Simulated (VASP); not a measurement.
System: TePtSe, a slab with vacuum.

```
Pt Se Te
1.0
     3.88528    0.00000    0.00000
    -1.94264    3.36475    0.00000
     0.00000    0.00000   30.77830
Pt Se Te
1 1 1
Direct
  0.33333 0.66667 0.29111
  0.66667 0.33333 0.33846
  0.66667 0.33333 0.24767
```

Base run:

```yaml
Program: VASP 6.6.1
Functional: r2SCAN
Potentials_or_basis: VASP PAW PBE potentials, release 64 (Pt, Se, Te)
Cutoff: 520 eV
k_mesh: 12 × 12 × 1
Occupations: fermi-dirac, width 0.02 eV
Spin: no spin polarisation
```

Its results: band gap on the k mesh 0.04 eV (least direct gap 0.44 eV); largest force 0.009 eV/Å.

Question: The run is repeated on the same cell with these changes: functional from r2SCAN to HSE06; k mesh from 12 × 12 × 1 to 6 × 6 × 1. What comes out?

Answer: Band gap on the k mesh 0.41 eV (least direct gap 0.86 eV); largest force 0.436 eV/Å.

Several settings changed at once.

Caveats: the PAW data sets were made with another functional, which shifts forces and pressure a little; spin-orbit coupling is left out, which moves the levels of the heavy elements; the smearing spreads over this small gap (at least some runs).

A k mesh can miss the band edges.

Wall-clock times with 3 atoms in the input: r2SCAN single point, 9.6 min on one MPI rank of Intel Xeon 6975P-C (Granite Rapids); HSE06 single point, 78 min on one MPI rank of AMD EPYC 7R13 (Zen 3). Launch command: `mpirun -np 1 vasp_std > vasp.out`. This isn't a like-for-like benchmark. The hosts were shared with other jobs, which can slow a run.
